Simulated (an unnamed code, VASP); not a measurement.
One calculation of TiSi2, two programs

```xyz
3
Lattice="-1.4670 1.6942 4.1670 1.4670 -1.6942 4.1670 1.4670 1.6942 -4.1670" Properties=species:S:1:pos:R:3 pbc="T T T"
Ti    0.0000    0.0000    0.0000
Si    0.0000    0.0000    2.6034
Si    0.0000    0.0000    5.7305
```

Alike in both runs: task single point; functional PBEsol; k mesh 18 × 18 × 18; occupations gaussian, width 0.15 eV; no spin polarisation.

|  | VASP | unnamed code |
| --- | --- | --- |
| version | VASP 6.6.1 | unnamed code |
| potentials or method | VASP PAW PBE potentials, release 64 (Ti_sv, Si) | scalar-relativistic, plane waves, PAW |
| plane-wave cutoff (eV) | 520 | 520 |
| valence electrons in the cell | 20 | 20 |

The unnamed code gave:

* gap on the k mesh at the Fermi level (eV): none
* pressure (GPa): 2.0
* traceless stress, the component that is largest in VASP (GPa): -3.54
* rms of the force components (eV/Å): 0.705

What did VASP give for the same quantities?

gap on the k mesh at the Fermi level (eV): none; pressure (GPa): 2.1; traceless stress, the component that is largest in VASP (GPa): -3.51; rms of the force components (eV/Å): 0.707.

VASP's potentials were made for PBE, not for PBEsol, and the unnamed code warns of the same on its side. Atom by atom the forces differ by 0.002 eV/Å (rms over components). A gap of «none» marks a metal or a gap that the smearing closes.

Run times:

- unnamed code: 42 s of wall time on 2 threads of an Arm Neoverse N1, started by `dft run input.yaml --threads 2 --pin off --max-ram 4096MiB --backend cpu --events-out ev --progress --plain --runs-dir out`.

Each run was timed once on a host shared with other jobs, which can slow it. A run may also have computed things that aren't shown. The unnamed code was a development build. These times show the scale of the cost.
